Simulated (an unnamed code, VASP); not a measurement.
Two plane-wave programs on BiIr

```
CELL_PARAMETERS angstrom
-0.00752 2.84290 2.78906
2.77680 0.00903 2.77251
2.77374 2.82330 0.01209
ATOMIC_POSITIONS crystal
Ir 0.48378 0.51472 0.48044
Bi 0.01622 0.98528 0.01956
```

Change from the starting cell: all atoms moved at random (sigma 0.06 Å), cell strained at random (1 %).

Alike in both runs: task single point; functional PBE; k mesh 10 × 10 × 10; occupations gaussian, width 0.05 eV; no spin polarisation.

|  | VASP | unnamed code |
| --- | --- | --- |
| version | VASP 6.6.1 | unnamed code |
| potentials or method | VASP PAW PBE potentials, release 64 (Ir, Bi_d) | scalar-relativistic, plane waves, PAW |
| plane-wave cutoff (eV) | 520 | 420 |
| valence electrons in the cell | 24 | 32 |

|  | VASP | unnamed code | unnamed code less VASP |
| --- | --- | --- | --- |
| gap on the k mesh at the Fermi level (eV) | none | none | - |
| pressure (GPa) | 4.8 | 4.7 | -0.10 |
| traceless stress, the component that is largest in VASP (GPa) | 2.56 | 2.54 | -0.024 |
| rms of the force components (eV/Å) | 0.398 | 0.390 | -0.0072 |

Atom by atom the forces differ by 0.007 eV/Å (rms over components). A gap of «none» marks a metal or a gap that the smearing closes. VASP's potentials hold 24 valence electrons a cell and the unnamed code's 32, so a difference there can come from the potentials and not from the codes.

Spin-orbit coupling is off throughout.

How long it took:

|  | VASP | unnamed code |
| --- | --- | --- |
| wall time | not given | 17 s |
| run on | 1 core | 2 threads |
| processor | Intel Xeon 6975P-C (Granite Rapids) | Arm Neoverse V2 |
| launch command | `mpirun -np 1 vasp_std > vasp.out` | `dft run input.yaml --threads 2 --pin off --max-ram 2662MiB --backend cpu --events-out ev --progress --plain --runs-dir out` |

Each time is that of a single run on a shared host, so it is rough. A run may also have computed things that aren't shown. The unnamed code was a development build.
